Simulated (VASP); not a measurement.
# AgCl (Pm-3m) in VASP: a series of runs

AgCl is run at these levels: PBEsol; tasks: electric field gradients.

Everything below comes from runs of VASP 6.6.1. Logs are shortened: lines on timing, memory, paths and dates and some standing lists are left out, and cuts for length are marked.

**1. The cell of the first run**

Symmetry: Pm-3m, No. 221, cubic system. The conventional cell has a = 3.422 Å, b = 3.422 Å, c = 3.422 Å, α = 90.00°, β = 90.00°, γ = 90.00°. Ag (site symmetry m-3m) has 8 Cl at 2.96 Å and 6 Ag at 3.42 Å within 3.9 Å. Cl (site symmetry m-3m) has 8 Ag at 2.96 Å and 6 Cl at 3.42 Å within 3.9 Å.

**2. Electric field gradients, PBEsol (20.04 Å³/atom)**

File INCAR:

```
SYSTEM = AgCl
  PREC = Accurate
  ENCUT = 520
  EDIFF = 1E-8
  ISMEAR = -1
  SIGMA = 0.01
  LREAL = .False.
  LASPH = .True.
  NELM = 80
  ALGO = Normal
  ISIF = 2
  LWAVE = .False.
  LCHARG = .False.
  GGA = PS
  LEFG = .True.
  NBANDS = 16
```

File KPOINTS:

```
Automatic mesh
0
Gamma
  9 9 9
  0 0 0
```

File POSCAR:

```
AgCl
1.0
    3.4224880547      0.0000000000      0.0000000000
    0.0000000000      3.4224880547      0.0000000000
    0.0000000000      0.0000000000      3.4224880547
Ag Cl
1 1
Direct
    0.0000000000      0.0000000000      0.0000000000
    0.5000000000      0.5000000000      0.5000000000
```

Potentials or basis: VASP PAW PBE potentials, release 64 (Ag, Cl).

On the command line:

```
cat potpaw_PBE.64/Ag/POTCAR potpaw_PBE.64/Cl/POTCAR > POTCAR
mpirun -np 1 vasp_std > vasp.out
```

OUTCAR:

```text
SYSTEM = AgCl
   PREC = Accurate
   ENCUT = 520
   EDIFF = 1E-8
   ISMEAR = -1
   LREAL = .False.
   LASPH = .True.
   NELM = 80
   ISIF = 2
   GGA = PS

 ion  position               nearest neighbor table
   1  0.000  0.000  0.000-   2 2.96   2 2.96   2 2.96   2 2.96   2 2.96   2 2.96   2 2.96   2 2.96

   2  0.500  0.500  0.500-   1 2.96   1 2.96   1 2.96   1 2.96   1 2.96   1 2.96   1 2.96   1 2.96

  LATTYP: Found a simple cubic cell.
 ALAT       =     3.4224880547

  Lattice vectors:

 A1 = (   3.4224880547,   0.0000000000,   0.0000000000)
 A2 = (   0.0000000000,   3.4224880547,   0.0000000000)
 A3 = (   0.0000000000,   0.0000000000,   3.4224880547)

Analysis of symmetry for initial positions (statically):
=====================================================================
 Subroutine PRICEL returns:
 Original cell was already a primitive cell.

 Routine SETGRP: Setting up the symmetry group for a
 simple cubic supercell.

 Subroutine GETGRP returns: Found 48 space group operations
 (whereof 48 operations were pure point group operations)
 out of a pool of 48 trial point group operations.

The static configuration has the point symmetry O_h .

Analysis of symmetry for dynamics (positions and initial velocities):
=====================================================================
 Subroutine PRICEL returns:
 Original cell was already a primitive cell.

 Routine SETGRP: Setting up the symmetry group for a
 simple cubic supercell.

 Subroutine GETGRP returns: Found 48 space group operations
 (whereof 48 operations were pure point group operations)
 out of a pool of 48 trial point group operations.

The dynamic configuration has the point symmetry O_h .

 Subroutine INISYM returns: Found 48 space group operations
 (whereof 48 operations are pure point group operations),
 and found     1 'primitive' translations

----------------------------------------------------------------------------------------

                                     Primitive cell

  volume of cell :      40.0891

  direct lattice vectors                    reciprocal lattice vectors
     3.422488055  0.000000000  0.000000000     0.292185096  0.000000000  0.000000000
     0.000000000  3.422488055  0.000000000     0.000000000  0.292185096  0.000000000
[... 127 lines left out ...]
  ext. energy  EPLUGINS =         0.00000000
  ---------------------------------------------------
  free energy    TOTEN  =        -5.77588345 eV

  energy without entropy =       -5.77588345  energy(sigma->0) =       -5.77588345

 E-fermi :   4.1318     XC(G=0): -10.6709

 val. band max:        3.8833101619   @ k =   0.4444   0.0000   0.0000
 cond. band min:       4.3280255223   @ k =   0.0000   0.0000   0.0000
 fundamental gap:      0.4447153604
 Fermi energy:         4.1317678530

 k-point     1 :       0.0000    0.0000    0.0000
  band No.  band energies     occupation
      1     -10.7201      2.00000
      2       1.1173      2.00000
      3       1.1173      2.00000
      4       2.0956      2.00000
      5       2.0956      2.00000
      6       2.0956      2.00000
[... 433 lines left out ...]
      3       0.3101      2.00000
      4       1.4715      2.00000
      5       1.6410      2.00000
      6       1.8242      2.00000
[... 8 lines left out ...]
     15      17.9102      0.00000
     16      19.8434      0.00000

 [... further k-points ...]

------------------------ aborting loop because EDIFF is reached ----------------------------------------

  FORCE on cell =-STRESS in cart. coord.  units (eV):
  Direction    XX          YY          ZZ          XY          YZ          ZX
  --------------------------------------------------------------------------------------
  -------------------------------------------------------------------------------------
  Total       -1.0764371     -1.0764371     -1.0764371      0.0000000     -0.0000000      0.0000000
  in kB      -43.0202987    -43.0202987    -43.0202987      0.0000000     -0.0000000      0.0000000
  external PRESSURE =     -43.0202987 kB  Pullay stress =       0.0000000 kB

 VOLUME and BASIS-vectors are now :
 -----------------------------------------------------------------------------
  energy-cutoff  :      520.00
  volume of cell :       40.09
      direct lattice vectors                 reciprocal lattice vectors
     3.422488055  0.000000000  0.000000000     0.292185096  0.000000000  0.000000000
     0.000000000  3.422488055  0.000000000     0.000000000  0.292185096  0.000000000
     0.000000000  0.000000000  3.422488055     0.000000000  0.000000000  0.292185096

 POSITION                                       TOTAL-FORCE (eV/Angst)
 -----------------------------------------------------------------------------------
      0.00000      0.00000      0.00000         0.000000      0.000000      0.000000
      1.71124      1.71124      1.71124         0.000000      0.000000      0.000000
 -----------------------------------------------------------------------------------
    total drift:                               -0.000000      0.000000      0.000000

  FREE ENERGIE OF THE ION-ELECTRON SYSTEM (eV)
  ---------------------------------------------------
  free  energy   TOTEN  =        -5.7758834454 eV

  energy  without entropy=       -5.7758834454  energy(sigma->0) =       -5.77588345

 Electric field gradients (V/A^2)
---------------------------------------------------------------------
 ion       V_xx      V_yy      V_zz      V_xy      V_xz      V_yz
---------------------------------------------------------------------
   1       0.000     0.000     0.000     0.000    -0.000    -0.000
   2      -0.000    -0.000     0.000     0.000     0.000     0.000
---------------------------------------------------------------------

 Electric field gradients after diagonalization (V/A^2)
 (convention: |V_zz| > |V_xx| > |V_yy|)
----------------------------------------------------------------------
 ion       V_xx      V_yy      V_zz     asymmetry (V_yy - V_xx)/ V_zz
----------------------------------------------------------------------
   1       0.000     0.000     0.000      -0.157
   2      -0.000    -0.000     0.000       0.139
----------------------------------------------------------------------

           NMR quadrupolar parameters

 Cq : quadrupolar parameter    Cq=e*Q*V_zz/h
 eta: asymmetry parameters     (V_yy - V_xx)/ V_zz
 Q  : nuclear electric quadrupole moment in mb (millibarn)
----------------------------------------------------------------------
 ion       Cq(MHz)       eta       Q (mb)
----------------------------------------------------------------------
   1       0.000      -0.157       1.000
   2       0.000       0.139       1.000
----------------------------------------------------------------------
```

OSZICAR:

```text
N       E                     dE             d eps       ncg     rms          rms(c)
DAV:   1     0.953153462429E+02    0.95315E+02   -0.86605E+03  1144   0.102E+03
DAV:   2    -0.271567217748E+01   -0.98031E+02   -0.89899E+02  1464   0.220E+02
DAV:   3    -0.603152966689E+01   -0.33159E+01   -0.33096E+01  1296   0.427E+01
DAV:   4    -0.605188839932E+01   -0.20359E-01   -0.20358E-01  1480   0.369E+00
DAV:   5    -0.605212733545E+01   -0.23894E-03   -0.23894E-03  1336   0.385E-01    0.591E+00
DAV:   6    -0.578619521405E+01    0.26593E+00   -0.42340E-01  1352   0.927E+00    0.394E+00
DAV:   7    -0.578010645999E+01    0.60888E-02   -0.10070E-01  1192   0.207E+00    0.205E+00
DAV:   8    -0.577615069383E+01    0.39558E-02   -0.69573E-03  1392   0.815E-01    0.360E-01
DAV:   9    -0.577585613712E+01    0.29456E-03   -0.57656E-04  1440   0.386E-01    0.765E-02
DAV:  10    -0.577588201280E+01   -0.25876E-04   -0.93730E-05  1248   0.949E-02    0.323E-02
DAV:  11    -0.577588347995E+01   -0.14671E-05   -0.12573E-06  1488   0.950E-03    0.191E-03
DAV:  12    -0.577588344102E+01    0.38928E-07   -0.15244E-07  1336   0.356E-03    0.213E-03
DAV:  13    -0.577588344537E+01   -0.43492E-08   -0.35514E-08  1272   0.152E-03
   1 F= -.57758834E+01 E0= -.57758834E+01  d E =-.183497E-11
```

Wall time 8.6 s (1 thread of Intel Xeon 6975P-C (Granite Rapids), shared host); peak memory 0.16 GiB.

Results:

```
Free energy                             : -5.7759 eV
Pressure                                : -4.3 GPa
Band gap on the k mesh                  : 0.44 eV (least direct gap 1.97 eV)
Largest electric field gradient by atom : under 0.05 V/Å² on every atom
```

Levels at points of the mesh, in eV from the valence-band top:
| k point | band 7 | band 8 | band 9 | band 10 | band 11 | band 12 |
| --- | --- | --- | --- | --- | --- | --- |
| (0.00, 0.00, 0.00) | -1.52 | -1.52 | -1.52 | 0.44 | 9.32 | 9.32 |

Caveat: the cell stands under tension; semilocal functionals underestimate gaps, and a narrow one can read as zero; the PAW data sets were made with another functional, which shifts forces and pressure a little; an odd mesh through Γ misses points on the zone boundary, where band edges can lie.

**3. Electric field gradients, PBEsol (20.04 Å³/atom)**

File INCAR:

```
ALGO = Normal ; EDIFF = 1E-8
ENCUT = 520 ; GGA = PS
ISIF = 2 ; ISMEAR = -1
LASPH = T ; LCHARG = F
LEFG = T ; LREAL = F
LWAVE = F ; NBANDS = 16
NELM = 60 ; PREC = Accurate
SIGMA = 0.01
```

File KPOINTS:

```
k-points
0
Gamma
  9 9 9
```

POSCAR is that of step 2.

Potentials or basis: VASP PAW PBE potentials, release 64 (Ag, Cl).

On the command line:

```
cat potpaw_PBE.64/Ag/POTCAR potpaw_PBE.64/Cl/POTCAR > POTCAR
mpirun -np 1 vasp_std > vasp.out
```

OUTCAR:

```text
EDIFF = 1E-8
   ENCUT = 520
   GGA = PS
   ISIF = 2
   ISMEAR = -1
   LASPH = T
   LREAL = F
   NELM = 60
   PREC = Accurate

 ion  position               nearest neighbor table
   1  0.000  0.000  0.000-   2 2.96   2 2.96   2 2.96   2 2.96   2 2.96   2 2.96   2 2.96   2 2.96

   2  0.500  0.500  0.500-   1 2.96   1 2.96   1 2.96   1 2.96   1 2.96   1 2.96   1 2.96   1 2.96

  LATTYP: Found a simple cubic cell.
 ALAT       =     3.4224880547

  Lattice vectors:

 A1 = (   3.4224880547,   0.0000000000,   0.0000000000)
 A2 = (   0.0000000000,   3.4224880547,   0.0000000000)
 A3 = (   0.0000000000,   0.0000000000,   3.4224880547)

[... 667 lines left out ...]
  free  energy   TOTEN  =        -5.7758834454 eV

  energy  without entropy=       -5.7758834454  energy(sigma->0) =       -5.77588345

 Electric field gradients (V/A^2)
---------------------------------------------------------------------
 ion       V_xx      V_yy      V_zz      V_xy      V_xz      V_yz
---------------------------------------------------------------------
   1       0.000     0.000     0.000     0.000    -0.000    -0.000
   2      -0.000    -0.000     0.000     0.000     0.000     0.000
---------------------------------------------------------------------

 Electric field gradients after diagonalization (V/A^2)
 (convention: |V_zz| > |V_xx| > |V_yy|)
----------------------------------------------------------------------
 ion       V_xx      V_yy      V_zz     asymmetry (V_yy - V_xx)/ V_zz
----------------------------------------------------------------------
   1       0.000     0.000     0.000      -0.157
   2      -0.000    -0.000     0.000       0.139
----------------------------------------------------------------------

           NMR quadrupolar parameters

 Cq : quadrupolar parameter    Cq=e*Q*V_zz/h
 eta: asymmetry parameters     (V_yy - V_xx)/ V_zz
 Q  : nuclear electric quadrupole moment in mb (millibarn)
----------------------------------------------------------------------
 ion       Cq(MHz)       eta       Q (mb)
----------------------------------------------------------------------
   1       0.000      -0.157       1.000
   2       0.000       0.139       1.000
----------------------------------------------------------------------
```

OSZICAR:

```text
N       E                     dE             d eps       ncg     rms          rms(c)
DAV:   1     0.953153462429E+02    0.95315E+02   -0.86605E+03  1144   0.102E+03
DAV:   2    -0.271567217748E+01   -0.98031E+02   -0.89899E+02  1464   0.220E+02
DAV:   3    -0.603152966689E+01   -0.33159E+01   -0.33096E+01  1296   0.427E+01
DAV:   4    -0.605188839932E+01   -0.20359E-01   -0.20358E-01  1480   0.369E+00
DAV:   5    -0.605212733545E+01   -0.23894E-03   -0.23894E-03  1336   0.385E-01    0.591E+00
DAV:   6    -0.578619521405E+01    0.26593E+00   -0.42340E-01  1352   0.927E+00    0.394E+00
DAV:   7    -0.578010645999E+01    0.60888E-02   -0.10070E-01  1192   0.207E+00    0.205E+00
DAV:   8    -0.577615069383E+01    0.39558E-02   -0.69573E-03  1392   0.815E-01    0.360E-01
DAV:   9    -0.577585613712E+01    0.29456E-03   -0.57656E-04  1440   0.386E-01    0.765E-02
DAV:  10    -0.577588201280E+01   -0.25876E-04   -0.93730E-05  1248   0.949E-02    0.323E-02
DAV:  11    -0.577588347995E+01   -0.14671E-05   -0.12573E-06  1488   0.950E-03    0.191E-03
DAV:  12    -0.577588344102E+01    0.38928E-07   -0.15244E-07  1336   0.356E-03    0.213E-03
DAV:  13    -0.577588344537E+01   -0.43492E-08   -0.35514E-08  1272   0.152E-03
   1 F= -.57758834E+01 E0= -.57758834E+01  d E =-.183497E-11
```

stdout:

```text
POSCAR found type information on POSCAR AgCl
 POSCAR found :  2 types and       2 ions
 scaLAPACK will be used
 -----------------------------------------------------------------------------
|                                                                             |
|                                                                             |
|     You enforced a specific xc type in the INCAR file but a different       |
|     I HOPE YOU KNOW WHAT YOU ARE DOING!                                     |
|                                                                             |
 -----------------------------------------------------------------------------

 LDA part: xc-table for (Slater+PW92), standard interpolation
 POSCAR, INCAR and KPOINTS ok, starting setup
 FFT: planning ... GRIDC
 FFT: planning ... GRID_SOFT
 FFT: planning ... GRID
 WAVECAR not read
 entering main loop
ion   1

ion   2
```

Run time: 8.4 s. Hardware: 1 thread of Intel Xeon 6975P-C (Granite Rapids), shared host; peak memory 0.16 GiB.

Results:

```
Free energy                             : -5.7759 eV
Pressure                                : -4.3 GPa
Band gap on the k mesh                  : 0.44 eV (least direct gap 1.97 eV)
Largest electric field gradient by atom : under 0.05 V/Å² on every atom
```

Caveat: the cell stands under tension; semilocal functionals underestimate gaps, and a narrow one can read as zero; the PAW data sets were made with another functional, which shifts forces and pressure a little; an odd mesh through Γ misses points on the zone boundary, where band edges can lie.
